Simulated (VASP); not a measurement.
# MgSi4N2 (I-4) in VASP: single point with PBE

Aim: the single point of MgSi4N2 with PBE.

All numbers are computed with VASP 6.6.1; they aren't measurements. Logs are shortened: lines on timing, memory, paths and dates and some standing lists are left out, and cuts for length are marked.

**1. The cell of the first run**

It takes space group I-4 (No. 82, tetragonal). Conventional cell: a = 4.644 Å, b = 4.644 Å, c = 9.702 Å, α = 90.00°, β = 90.00°, γ = 90.00°. Mg (site symmetry -4) has 8 Si at 2.61 to 3.50 Å and 8 N at 3.28 to 3.36 Å within 3.6 Å. Si (site symmetry 1) has 2 N at 1.93 to 1.96 Å and 1 Si at 2.37 Å and 1 Mg at 2.61 Å within 2.7 Å. Within 2.6 Å of N (site symmetry -4) lie 4 Si at 1.93 Å. N (site symmetry -4) has 4 Si at 1.96 Å within 2.6 Å.

The cell was generated, and may not be a known phase.

**2. Single point, PBE**

Contents of INCAR:

```
ALGO = Normal ; EDIFF = 1E-6
ENCUT = 600 ; GGA = PE
GGA_COMPAT = F ; ISIF = 2
ISMEAR = 0 ; LASPH = T
LCHARG = F ; LREAL = F
LWAVE = F ; NBANDS = 23
NELM = 120 ; PREC = Accurate
SIGMA = 0.2
```

Contents of KPOINTS:

```
k-points
0
Gamma
  5 5 5
```

Contents of POSCAR:

```
MgSi4N2
1.0
   -2.3220344149      2.3220344149      4.8509964274
    2.3220344149     -2.3220344149      4.8509964274
    2.3220344149      2.3220344149     -4.8509964274
Mg Si N
1 4 2
Direct
    0.7500000000      0.2500000000      0.5000000000
    0.2260447455      0.0870815820      0.4920211231
    0.9129184180      0.4049395411      1.1389631635
    0.5950604589      0.7340236224      0.5079788769
    0.2659763776      0.7739552545     -0.1389631635
    0.5000000000      0.5000000000      0.0000000000
    0.2500000000      0.7500000000      0.5000000000
```

Potentials or basis: VASP PAW PBE potentials, release 64 (Mg, Si, N).

Started as:

```
cat potpaw_PBE.64/Mg/POTCAR potpaw_PBE.64/Si/POTCAR potpaw_PBE.64/N/POTCAR > POTCAR
mpirun -np 1 vasp_std > vasp.out
```

OUTCAR:

```text
EDIFF = 1E-6
   ENCUT = 600
   GGA = PE
   ISIF = 2
   ISMEAR = 0
   LASPH = T
   LREAL = F
   NELM = 120
   PREC = Accurate

 ion  position               nearest neighbor table
   1  0.750  0.250  0.500-   2 2.61   5 2.61   4 2.61   3 2.61
   2  0.226  0.087  0.492-   6 1.93   7 1.96   4 2.37   1 2.61   3 2.94   5 2.94   3 3.00   5 3.00

   3  0.913  0.405  0.139-   6 1.93   7 1.96   5 2.37   1 2.61   4 2.94   2 2.94   4 3.00   2 3.00

   4  0.595  0.734  0.508-   6 1.93   7 1.96   2 2.37   1 2.61   3 2.94   5 2.94   3 3.00   5 3.00

   5  0.266  0.774  0.861-   6 1.93   7 1.96   3 2.37   1 2.61   4 2.94   2 2.94   4 3.00   2 3.00

   6  0.500  0.500  0.000-   4 1.93   3 1.93   2 1.93   5 1.93
   7  0.250  0.750  0.500-   5 1.96   2 1.96   3 1.96   4 1.96

  LATTYP: Found a body centered tetragonal cell.
 ALAT       =     4.6440688298
 C/A-ratio  =     2.0891147850

  Lattice vectors:

 A1 = (  -2.3220344149,   2.3220344149,   4.8509964274)
 A2 = (   2.3220344149,  -2.3220344149,   4.8509964274)
 A3 = (   2.3220344149,   2.3220344149,  -4.8509964274)

Analysis of symmetry for initial positions (statically):
=====================================================================
 Subroutine PRICEL returns:
 Original cell was already a primitive cell.

 Routine SETGRP: Setting up the symmetry group for a
 body centered tetragonal supercell.

 Subroutine GETGRP returns: Found  4 space group operations
 (whereof  4 operations were pure point group operations)
 out of a pool of 16 trial point group operations.

The static configuration has the point symmetry S_4 .

Analysis of symmetry for dynamics (positions and initial velocities):
=====================================================================
 Subroutine PRICEL returns:
 Original cell was already a primitive cell.

 Routine SETGRP: Setting up the symmetry group for a
 body centered tetragonal supercell.

 Subroutine GETGRP returns: Found  4 space group operations
 (whereof  4 operations were pure point group operations)
 out of a pool of 16 trial point group operations.

The dynamic configuration has the point symmetry S_4 .

 Subroutine INISYM returns: Found  4 space group operations
 (whereof  4 operations are pure point group operations),
 and found     1 'primitive' translations

----------------------------------------------------------------------------------------

[... 101 lines left out ...]
   NSW    =      0    number of steps for IOM
   IBRION =     -1    ionic relax: 0-MD 1-quasi-New 2-CG
   NFREE  =      0    steps in history (QN), initial steepest desc. (CG)
   ISIF   =      2    stress and relaxation
   ISYM   =      2    0-nonsym 1-usesym 2-fastsym
   POTIM  = 0.5000    time-step for ionic-motion
   TEBEG  =    0.0;   TEEND  =   0.0 temperature during run
   PSTRESS=    0.0 pullay stress
   NELECT =      28.0000    total number of electrons
   NUPDOWN=      -1.0000    fix difference up-down
   EMIN   =  10.00;   EMAX   =-10.00  energy-range for DOS
   EFERMI =   0.00;   METHOD = LEGACY
   ISMEAR =     0;   SIGMA  =   0.20  broadening in eV -4-tet -1-fermi 0-gaus
   EFERMI_NEDOS =   21; number of points for ismear=-14 and -15
   IALGO  =     38    algorithm
   IMIX   =      4    mixing-type and parameters
     AMIX     =   0.40;   BMIX     =  1.00
     AMIX_MAG =   1.60;   BMIX_MAG =  1.00
  volume/ion in A,a.u.               =      14.95       100.86
  Fermi-wavevector in a.u.,A,eV,Ry     =   1.054997  1.993656 15.143552  1.113020
  Thomas-Fermi vector in A             =   2.190179
   LORBIT       =      0    0 simple, 1 ext, 2 COOP (PROOUT), +10 PAW based schemes
   GGA     = PE    functional components
   LHFCALC =     F    Hartree Fock is set to
   AEXX    =    0.0000 exact exchange contribution
   IVDW    =     0    specifies the selected vdW correction
   LEPSILON=     F    determine dielectric tensor
   LRPA    =     F    only Hartree local field effects (RPA)
 non-spin polarized calculation
 Gauss-broadening in eV      SIGMA  =   0.20
  energy-cutoff  :      600.00
  volume of cell :      104.62
 maximum number of plane-waves:      3523
   NGX = 23   NGY = 23   NGZ = 23

 number of electron      28.0000001 magnetization

 Free energy of the ion-electron system (eV)
  ---------------------------------------------------
  ext. energy  EPLUGINS =         0.00000000
  ---------------------------------------------------
  free energy    TOTEN  =       -37.98707357 eV

  energy without entropy =      -37.96762732  energy(sigma->0) =      -37.97735045

 E-fermi :   6.7476     XC(G=0): -10.0862

 val. band max:        6.6961533625   @ k =  -0.4000   0.4000   0.4000
 cond. band min:       6.8582480361   @ k =   0.4000   0.0000   0.0000
 fundamental gap:      0.1620946737
 Fermi energy:         6.7476121395

 k-point     1 :       0.0000    0.0000    0.0000
  band No.  band energies     occupation
      1     -10.8642      2.00000
      2      -9.2872      2.00000
      3      -3.3322      2.00000
      4      -1.4311      2.00000
      5      -1.4311      2.00000
      6      -1.3002      2.00000
[... 535 lines left out ...]
     22      11.2574      0.00000
     23      12.2899      0.00000

------------------------ aborting loop because EDIFF is reached ----------------------------------------

  FORCE on cell =-STRESS in cart. coord.  units (eV):
  Direction    XX          YY          ZZ          XY          YZ          ZX
  --------------------------------------------------------------------------------------
  -------------------------------------------------------------------------------------
  Total       -0.1075656     -0.1075656      0.2913808      0.0000002      0.0000000      0.0000000
  in kB       -1.6472356     -1.6472356      4.4621415      0.0000035      0.0000000      0.0000000
  external PRESSURE =       0.3892234 kB  Pullay stress =       0.0000000 kB

 VOLUME and BASIS-vectors are now :
 -----------------------------------------------------------------------------
  energy-cutoff  :      600.00
  volume of cell :      104.62
      direct lattice vectors                 reciprocal lattice vectors
    -2.322034415  2.322034415  4.850996427     0.000000000  0.215328419  0.103071608
     2.322034415 -2.322034415  4.850996427     0.215328419  0.000000000  0.103071608
     2.322034415  2.322034415 -4.850996427     0.215328419  0.215328419  0.000000000

 POSITION                                       TOTAL-FORCE (eV/Angst)
 -----------------------------------------------------------------------------------
      0.00000      2.32203      2.42550         0.000000     -0.000000     -0.000000
      0.81981      1.46517     -0.86782         0.003063     -0.001072      0.019147
     -0.85687      1.50222      5.71881        -0.001072     -0.003063     -0.019147
      1.50222      0.85687      3.98318        -0.003063      0.001072      0.019147
      3.17890      0.81981      0.86782         0.001072      0.003063     -0.019147
      0.00000      0.00000      4.85100         0.000000     -0.000000     -0.000000
      2.32203      0.00000      2.42550         0.000000     -0.000000     -0.000000
 -----------------------------------------------------------------------------------
    total drift:                                0.000000      0.000000      0.000000

  FREE ENERGIE OF THE ION-ELECTRON SYSTEM (eV)
  ---------------------------------------------------
  free  energy   TOTEN  =       -37.9870735740 eV

  energy  without entropy=      -37.9676273173  energy(sigma->0) =      -37.97735045
```

OSZICAR:

```text
N       E                     dE             d eps       ncg     rms          rms(c)
DAV:   1     0.984985132265E+02    0.98499E+02   -0.13001E+04   966   0.118E+03
DAV:   2    -0.299520851658E+02   -0.12845E+03   -0.12005E+03  1197   0.201E+02
DAV:   3    -0.410159928478E+02   -0.11064E+02   -0.10903E+02  1292   0.601E+01
DAV:   4    -0.412097455961E+02   -0.19375E+00   -0.19354E+00  1162   0.863E+00
DAV:   5    -0.412127554307E+02   -0.30098E-02   -0.30093E-02  1317   0.105E+00    0.123E+01
DAV:   6    -0.380386743818E+02    0.31741E+01   -0.15213E+01  1358   0.261E+01    0.660E+00
DAV:   7    -0.380304841571E+02    0.81902E-02   -0.21811E+00  1050   0.100E+01    0.343E+00
DAV:   8    -0.380053012658E+02    0.25183E-01   -0.49687E-01  1307   0.396E+00    0.121E+00
DAV:   9    -0.379862346305E+02    0.19067E-01   -0.10533E-01  1373   0.216E+00    0.284E-01
DAV:  10    -0.379868358005E+02   -0.60117E-03   -0.14399E-02  1169   0.777E-01    0.162E-01
DAV:  11    -0.379870228269E+02   -0.18703E-03   -0.14536E-03  1234   0.241E-01    0.766E-02
DAV:  12    -0.379870730455E+02   -0.50219E-04   -0.29064E-04  1464   0.125E-01    0.284E-02
DAV:  13    -0.379870710184E+02    0.20271E-05   -0.81059E-05  1320   0.695E-02    0.142E-02
DAV:  14    -0.379870734077E+02   -0.23894E-05   -0.21628E-05  1197   0.265E-02    0.362E-03
DAV:  15    -0.379870735740E+02   -0.16627E-06   -0.12378E-06   784   0.833E-03
   1 F= -.37987074E+02 E0= -.37977350E+02  d E =-.194463E-01
```

stdout:

```text
POSCAR found type information on POSCAR MgSiN
 POSCAR found :  3 types and       7 ions
 scaLAPACK will be used
 LDA part: xc-table for (Slater+PW92), standard interpolation
 POSCAR, INCAR and KPOINTS ok, starting setup
 FFT: planning ... GRIDC
 FFT: planning ... GRID_SOFT
 FFT: planning ... GRID
 WAVECAR not read
 entering main loop
```

Wall time 2 min (1 thread of Intel Xeon 8481C, shared host); peak memory 0.35 GiB.

Results:

- Free energy: -37.9871 eV
- Pressure: 0.0 GPa
- Largest force: 0.019 eV/Å
- Band gap on the k mesh: 0.16 eV (least direct gap 0.51 eV)

Forces in eV/Å, atoms in the order of the input:
```
Mg   0.000  0.000  0.000
Si   0.003 -0.001  0.019
Si  -0.001 -0.003 -0.019
Si  -0.003  0.001  0.019
Si   0.001  0.003 -0.019
N    0.000  0.000  0.000
N    0.000  0.000  0.000
```

Stress tensor (GPa, compression positive):
```
-0.16  0.00  0.00
 0.00 -0.16  0.00
 0.00  0.00  0.45
```
